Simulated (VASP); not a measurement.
# Cu2O (Pn-3m) in VASP: single point with PBE

Aim: the single point of Cu2O with PBE.

All numbers are computed with VASP 6.6.1; they aren't measurements. Logs are shortened: lines on timing, memory, paths and dates and some standing lists are left out, and cuts for length are marked.

### 1 The cell of the first run

The structure is cubic, space group Pn-3m (No. 224). The conventional cell has a = 4.423 Å, b = 4.423 Å, c = 4.423 Å, α = 90.00°, β = 90.00°, γ = 90.00°. Cu (site symmetry -3m) has 2 O at 1.92 Å within 2.5 Å. O (site symmetry -43m) has 4 Cu at 1.92 Å within 2.5 Å.

### 2 Single point, PBE (14.43 Å³/atom)

File INCAR:

```
  ALGO = Normal
  EDIFF = 1E-6
  ENCUT = 600
  GGA = PE
  GGA_COMPAT = False
  ISIF = 2
  ISMEAR = 0
  LASPH = True
  LCHARG = True
  LELF = True
  LREAL = False
  LVHAR = True
  LWAVE = False
  NBANDS = 37
  NELM = 120
  PREC = Accurate
  SIGMA = 0.02
```

File KPOINTS:

```
k-points
0
Gamma
  12 12 12
```

File POSCAR:

```
Cu2O
1.0
    4.4234493756      0.0000000000      0.0000000000
    0.0000000000      4.4234493756      0.0000000000
    0.0000000000      0.0000000000      4.4234493756
Cu O
4 2
Direct
    0.2500000000      0.2500000000      0.2500000000
    0.2500000000      0.7500000000      0.7500000000
    0.7500000000      0.7500000000      0.2500000000
    0.7500000000      0.2500000000      0.7500000000
    0.0000000000      0.0000000000      0.0000000000
    0.5000000000      0.5000000000      0.5000000000
```

Potentials or basis: VASP PAW PBE potentials, release 64 (Cu, O).

On the command line:

```bash
$ cat potpaw_PBE.64/Cu/POTCAR potpaw_PBE.64/O/POTCAR > POTCAR
$ mpirun -np 1 vasp_std > vasp.out
```

OUTCAR:

```text
EDIFF = 1E-6
   ENCUT = 600
   GGA = PE
   ISIF = 2
   ISMEAR = 0
   LASPH = True
   LREAL = False
   NELM = 120
   PREC = Accurate

 ion  position               nearest neighbor table
   1  0.250  0.250  0.250-   5 1.92   6 1.92
   2  0.250  0.750  0.750-   5 1.92   6 1.92
   3  0.750  0.750  0.250-   5 1.92   6 1.92
   4  0.750  0.250  0.750-   5 1.92   6 1.92
   5  0.000  0.000  0.000-   1 1.92   2 1.92   3 1.92   4 1.92
   6  0.500  0.500  0.500-   1 1.92   2 1.92   3 1.92   4 1.92

  LATTYP: Found a simple cubic cell.
 ALAT       =     4.4234493756

  Lattice vectors:

 A1 = (   4.4234493756,   0.0000000000,   0.0000000000)
 A2 = (   0.0000000000,   4.4234493756,   0.0000000000)
 A3 = (   0.0000000000,   0.0000000000,   4.4234493756)

Analysis of symmetry for initial positions (statically):
=====================================================================
 Subroutine PRICEL returns:
 Original cell was already a primitive cell.

 Routine SETGRP: Setting up the symmetry group for a
 simple cubic supercell.

 Subroutine GETGRP returns: Found 48 space group operations
 (whereof 24 operations were pure point group operations)
 out of a pool of 48 trial point group operations.

The static configuration has the point symmetry T_d .
 The point group associated with its full space group is O_h .

Analysis of symmetry for dynamics (positions and initial velocities):
=====================================================================
 Subroutine PRICEL returns:
 Original cell was already a primitive cell.

 Routine SETGRP: Setting up the symmetry group for a
 simple cubic supercell.

 Subroutine GETGRP returns: Found 48 space group operations
 (whereof 24 operations were pure point group operations)
 out of a pool of 48 trial point group operations.

The dynamic configuration has the point symmetry T_d .
 The point group associated with its full space group is O_h .

 Subroutine INISYM returns: Found 48 space group operations
 (whereof 24 operations are pure point group operations),
 and found     1 'primitive' translations

----------------------------------------------------------------------------------------

                                     Primitive cell

  volume of cell :      86.5532

  direct lattice vectors                    reciprocal lattice vectors
     4.423449376  0.000000000  0.000000000     0.226067920  0.000000000  0.000000000
     0.000000000  4.423449376  0.000000000     0.000000000  0.226067920  0.000000000
     0.000000000  0.000000000  4.423449376     0.000000000  0.000000000  0.226067920

  length of vectors
     4.423449376  4.423449376  4.423449376     0.226067920  0.226067920  0.226067920

  position of ions in fractional coordinates (direct lattice)
     0.250000000  0.250000000  0.250000000
     0.250000000  0.750000000  0.750000000
     0.750000000  0.750000000  0.250000000
     0.750000000  0.250000000  0.750000000
     0.000000000  0.000000000  0.000000000
     0.500000000  0.500000000  0.500000000

  ion indices of the primitive-cell ions
   primitive index   ion index
                 1           1
                 2           2
                 3           3
                 4           4
                 5           5
                 6           6

----------------------------------------------------------------------------------------

 KPOINTS: k-points

Automatic generation of k-mesh.
 Grid dimensions read from file:
 generate k-points for:   12   12   12

 Generating k-lattice:

  Cartesian coordinates                     Fractional coordinates (reciprocal lattice)
     0.018838993  0.000000000  0.000000000     0.083333333  0.000000000  0.000000000
     0.000000000  0.018838993  0.000000000     0.000000000  0.083333333  0.000000000
     0.000000000  0.000000000  0.018838993     0.000000000  0.000000000  0.083333333

  Length of vectors
     0.018838993  0.018838993  0.018838993

  Shift w.r.t. Gamma in fractional coordinates (k-lattice)
     0.000000000  0.000000000  0.000000000

 Subroutine IBZKPT returns following result:
 ===========================================

 Found     84 irreducible k-points:

 Following reciprocal coordinates:
            Coordinates               Weight
  0.000000  0.000000  0.000000      1.000000
  0.083333  0.000000  0.000000      6.000000
  0.166667  0.000000  0.000000      6.000000
  0.250000  0.000000  0.000000      6.000000
  0.333333  0.000000  0.000000      6.000000
  0.416667  0.000000  0.000000      6.000000
[... 16 lines left out ...]
  0.333333  0.333333  0.000000     12.000000
  0.416667  0.333333  0.000000     24.000000
 [... further k-points ...]
   k-points           NKPTS =     84   k-points in BZ     NKDIM =     84   number of bands    NBANDS=     37
   number of dos      NEDOS =    301   number of ions     NIONS =      6
   total plane-waves  NPLWV =  46656
   dimension x,y,z NGX =    36 NGY =   36 NGZ =   36
   dimension x,y,z NGXF=    72 NGYF=   72 NGZF=   72
   ions per type =               4   2
   NGX,Y,Z   is equivalent  to a cutoff of  13.53, 13.53, 13.53 a.u.
   NGXF,Y,Z  is equivalent  to a cutoff of  27.06, 27.06, 27.06 a.u.
 SYSTEM =  unknown system
   PREC   = accura    normal or accurate (medium, high low for compatibility)
   ISTART =      0    job   : 0-new  1-cont  2-samecut
   ICHARG =      2    charge: 1-file 2-atom 10-const
   ISPIN  =      1    spin polarized calculation?
   LNONCOLLINEAR =      F non collinear calculations
   LSORBIT =      F    spin-orbit coupling
   LASPH  =      T    aspherical Exc in radial PAW
   ENCUT  =  600.0 eV  44.10 Ry    6.64 a.u.   8.83  8.83  8.83*2*pi/ulx,y,z
   NELM   =    120;   NELMIN=  2; NELMDL= -5     # of ELM steps
   EDIFF  = 0.1E-05   stopping-criterion for ELM
   LREAL  =      F    real-space projection
   EDIFFG = 0.1E-04   stopping-criterion for IOM
   NSW    =      0    number of steps for IOM
   IBRION =     -1    ionic relax: 0-MD 1-quasi-New 2-CG
   NFREE  =      0    steps in history (QN), initial steepest desc. (CG)
   ISIF   =      2    stress and relaxation
   ISYM   =      2    0-nonsym 1-usesym 2-fastsym
   POTIM  = 0.5000    time-step for ionic-motion
   TEBEG  =    0.0;   TEEND  =   0.0 temperature during run
   PSTRESS=    0.0 pullay stress
   NELECT =      56.0000    total number of electrons
   NUPDOWN=      -1.0000    fix difference up-down
   EMIN   =  10.00;   EMAX   =-10.00  energy-range for DOS
   EFERMI =   0.00;   METHOD = LEGACY
   ISMEAR =     0;   SIGMA  =   0.02  broadening in eV -4-tet -1-fermi 0-gaus
   EFERMI_NEDOS =   21; number of points for ismear=-14 and -15
   IALGO  =     38    algorithm
   IMIX   =      4    mixing-type and parameters
     AMIX     =   0.40;   BMIX     =  1.00
     AMIX_MAG =   1.60;   BMIX_MAG =  1.00
  volume/ion in A,a.u.               =      14.43        97.35
  Fermi-wavevector in a.u.,A,eV,Ry     =   1.415934  2.675728 27.277913  2.004870
  Thomas-Fermi vector in A             =   2.537321
   LORBIT       =      0    0 simple, 1 ext, 2 COOP (PROOUT), +10 PAW based schemes
   GGA     = PE    functional components
   LHFCALC =     F    Hartree Fock is set to
   AEXX    =    0.0000 exact exchange contribution
   IVDW    =     0    specifies the selected vdW correction
   LEPSILON=     F    determine dielectric tensor
   LRPA    =     F    only Hartree local field effects (RPA)
 non-spin polarized calculation
 Gauss-broadening in eV      SIGMA  =   0.02
  energy-cutoff  :      600.00
  volume of cell :       86.55
 maximum number of plane-waves:      2945
 NGX is ok and might be reduce to    36

 number of electron      56.0000028 magnetization

 Free energy of the ion-electron system (eV)
  ---------------------------------------------------
  ext. energy  EPLUGINS =         0.00000000
  ---------------------------------------------------
  free energy    TOTEN  =       -27.13700298 eV

  energy without entropy =      -27.13700298  energy(sigma->0) =      -27.13700298

 E-fermi :   3.6656     XC(G=0): -10.4477

 val. band max:        3.5762126406   @ k =   0.0000   0.0000   0.0000
 cond. band min:       3.8906575361   @ k =   0.0000   0.0000   0.0000
 fundamental gap:      0.3144448955
 Fermi energy:         3.6656252409

 k-point     1 :       0.0000    0.0000    0.0000
  band No.  band energies     occupation
      1     -15.7001      2.00000
      2     -15.1549      2.00000
      3      -2.7472      2.00000
      4      -2.7472      2.00000
      5      -2.7472      2.00000
      6      -0.6258      2.00000
[... 29 lines left out ...]
     36      12.5566      0.00000
     37      12.5566      0.00000

 k-point     2 :       0.0833    0.0000    0.0000
  band No.  band energies     occupation
      1     -15.6905      2.00000
      2     -15.1638      2.00000
      3      -2.7338      2.00000
      4      -2.7245      2.00000
      5      -2.7245      2.00000
      6      -0.8786      2.00000
[... 29 lines left out ...]
     36      12.3897      0.00000
     37      12.3897      0.00000

 k-point     3 :       0.1667    0.0000    0.0000
  band No.  band energies     occupation
      1     -15.6625      2.00000
      2     -15.1900      2.00000
      3      -2.6929      2.00000
      4      -2.6580      2.00000
      5      -2.6580      2.00000
      6      -1.1619      2.00000
[... 29 lines left out ...]
     36      12.0211      0.00000
     37      12.0211      0.00000

 k-point     4 :       0.2500    0.0000    0.0000
  band No.  band energies     occupation
      1     -15.6180      2.00000
      2     -15.2319      2.00000
      3      -2.6224      2.00000
      4      -2.5529      2.00000
      5      -2.5529      2.00000
      6      -1.4523      2.00000
[... 29 lines left out ...]
     36      11.6351      0.00000
     37      11.6351      0.00000
[... 683 lines left out ...]
      1     -15.4146      2.00000
      2     -15.4146      2.00000
      3      -2.6813      2.00000
      4      -2.6813      2.00000
      5      -1.8896      2.00000
      6      -1.8896      2.00000
[... 29 lines left out ...]
     36      10.7620      0.00000
     37      14.4014      0.00000

 k-point    23 :       0.3333    0.3333    0.0000
  band No.  band energies     occupation
      1     -15.4824      2.00000
      2     -15.3454      2.00000
      3      -2.8444      2.00000
      4      -2.5914      2.00000
      5      -1.9962      2.00000
      6      -1.8419      2.00000
[... 29 lines left out ...]
     36      11.7611      0.00000
     37      14.0302      0.00000

 k-point    24 :       0.4167    0.3333    0.0000
  band No.  band energies     occupation
      1     -15.4470      2.00000
      2     -15.3760      2.00000
      3      -2.8403      2.00000
      4      -2.7046      2.00000
      5      -1.9317      2.00000
      6      -1.8003      2.00000
[... 29 lines left out ...]
     36      11.5339      0.00000
     37      14.3599      0.00000

 [... further k-points ...]

------------------------ aborting loop because EDIFF is reached ----------------------------------------

  FORCE on cell =-STRESS in cart. coord.  units (eV):
  Direction    XX          YY          ZZ          XY          YZ          ZX
  --------------------------------------------------------------------------------------
  -------------------------------------------------------------------------------------
  Total       -3.9967757     -3.9967757     -3.9967757      0.0000000     -0.0000000      0.0000000
  in kB      -73.9838921    -73.9838921    -73.9838921      0.0000000     -0.0000000      0.0000000
  external PRESSURE =     -73.9838921 kB  Pullay stress =       0.0000000 kB

 VOLUME and BASIS-vectors are now :
 -----------------------------------------------------------------------------
  energy-cutoff  :      600.00
  volume of cell :       86.55
      direct lattice vectors                 reciprocal lattice vectors
     4.423449376  0.000000000  0.000000000     0.226067920  0.000000000  0.000000000
     0.000000000  4.423449376  0.000000000     0.000000000  0.226067920  0.000000000
     0.000000000  0.000000000  4.423449376     0.000000000  0.000000000  0.226067920

 POSITION                                       TOTAL-FORCE (eV/Angst)
 -----------------------------------------------------------------------------------
      1.10586      1.10586      1.10586         0.000000     -0.000000      0.000000
      1.10586      3.31759      3.31759        -0.000000      0.000000     -0.000000
      3.31759      3.31759      1.10586        -0.000000      0.000000     -0.000000
      3.31759      1.10586      3.31759         0.000000      0.000000      0.000000
      0.00000      0.00000      0.00000        -0.000000     -0.000000      0.000000
      2.21172      2.21172      2.21172        -0.000000     -0.000000      0.000000
 -----------------------------------------------------------------------------------
    total drift:                                0.000000      0.000000      0.000000

  FREE ENERGIE OF THE ION-ELECTRON SYSTEM (eV)
  ---------------------------------------------------
  free  energy   TOTEN  =       -27.1370029831 eV

  energy  without entropy=      -27.1370029831  energy(sigma->0) =      -27.13700298
```

It took 8.8 min on 1 thread of Oxide Virtual Turin-like, shared host; peak memory 0.35 GiB.

Results:

| Property | Result |
| --- | --- |
| Free energy | -27.1370 eV |
| Pressure | -7.4 GPa |
| Band gap on the k mesh | 0.31 eV |

Levels at points of the mesh, in eV from the valence-band top:
| k point | band 24 | band 25 | band 26 | band 27 | band 28 | band 29 | band 30 | band 31 | band 32 | band 33 |
| --- | --- | --- | --- | --- | --- | --- | --- | --- | --- | --- |
| (0.00, 0.00, 0.00) | -1.33 | -1.33 | 0.00 | 0.00 | 0.00 | 0.31 | 1.62 | 1.62 | 7.28 | 7.28 |
| (0.50, 0.00, 0.00) | -1.42 | -1.01 | -1.01 | -0.33 | -0.33 | 2.02 | 2.02 | 4.29 | 4.29 | 6.83 |
| (0.50, 0.50, 0.00) | -1.24 | -1.02 | -1.02 | -0.55 | -0.55 | 1.87 | 1.87 | 3.65 | 3.65 | 6.49 |
| (0.50, 0.50, 0.50) | -1.37 | -0.89 | -0.48 | -0.48 | -0.48 | 2.63 | 2.63 | 2.63 | 4.52 | 4.52 |

Caveat: the cell stands under tension; semilocal functionals underestimate gaps, and a narrow one can read as zero.
